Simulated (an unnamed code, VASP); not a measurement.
LiF in VASP and in the unnamed code

File INCAR:

```
SYSTEM = LiF
PREC = Accurate
ENCUT = 750
EDIFF = 1E-6
ISMEAR = 0
SIGMA = 0.01
LREAL = .FALSE.
LASPH = .TRUE.
NELM = 120
ALGO = Normal
ISIF = 2
LWAVE = .FALSE.
LCHARG = .TRUE.
GGA = PS
LELF = .TRUE.
LVHAR = .TRUE.
NBANDS = 54
GGA_COMPAT = .FALSE.
```

KPOINTS

```
Automatic mesh
0
G
  3 3 3
  0 0 0
```

POSCAR

```
LiF
1.0
    5.1190660000      0.0000000000      0.0000000000
    0.0000000000      5.1190660000      0.0000000000
    0.0000000000      0.0000000000      5.1190660000
Li F
8 8
Direct
    0.0000000000      0.0000000000      0.0000000000
    0.0000000000      0.0000000000      0.5000000000
    0.0000000000      0.5000000000      0.0000000000
    0.0000000000      0.5000000000      0.5000000000
    0.5000000000      0.0000000000      0.0000000000
    0.5000000000      0.0000000000      0.5000000000
    0.5000000000      0.5000000000      0.0000000000
    0.5000000000      0.5000000000      0.5000000000
    0.2500000000      0.2500000000      0.2500000000
    0.2500000000      0.2500000000      0.7500000000
    0.2500000000      0.7500000000      0.2500000000
    0.2500000000      0.7500000000      0.7500000000
    0.7500000000      0.2500000000      0.2500000000
    0.7500000000      0.2500000000      0.7500000000
    0.7500000000      0.7500000000      0.2500000000
    0.7500000000      0.7500000000      0.7500000000
```

Input for the unnamed code:

```yaml
crystal:
  lattice:
    - [2.559533, 0.0, 0.0]
    - [0.0, 2.559533, 0.0]
    - [0.0, 0.0, 2.559533]
  atoms:
    - { symbol: Li, position: [0.0, 0.0, 0.0] }
    - { symbol: F, position: [0.5, 0.5, 0.5] }
  supercell: [2, 2, 2]
basis:
  ecutwfc: 435.382179935808
kpoints:
  mp_grid:
    grid: [3, 3, 3]
hamiltonian:
  xc: pbesol
scf:
  occupations:
    method: fixed
output:
  core_levels:
    shells:
      F: "1s"
    eps_inf: 5.0
```

Alike in both runs: task single point; functional PBEsol; k mesh 3 × 3 × 3; no spin polarisation.

|  | VASP | unnamed code |
| --- | --- | --- |
| version | VASP 6.6.1 | unnamed code |
| potentials or method | VASP PAW PBE potentials, release 64 (Li_sv, F), cutoff 750 eV | plane waves, PAW |
| occupations | gaussian, width 0.01 eV | fixed |
| valence electrons in the cell | 80 | 80 |

|  | VASP | unnamed code | unnamed code less VASP |
| --- | --- | --- | --- |
| gap on the k mesh at the Fermi level (eV) | 7.37 | 7.37 | +0.003 |

VASP's potentials were made for PBE, not for PBEsol.
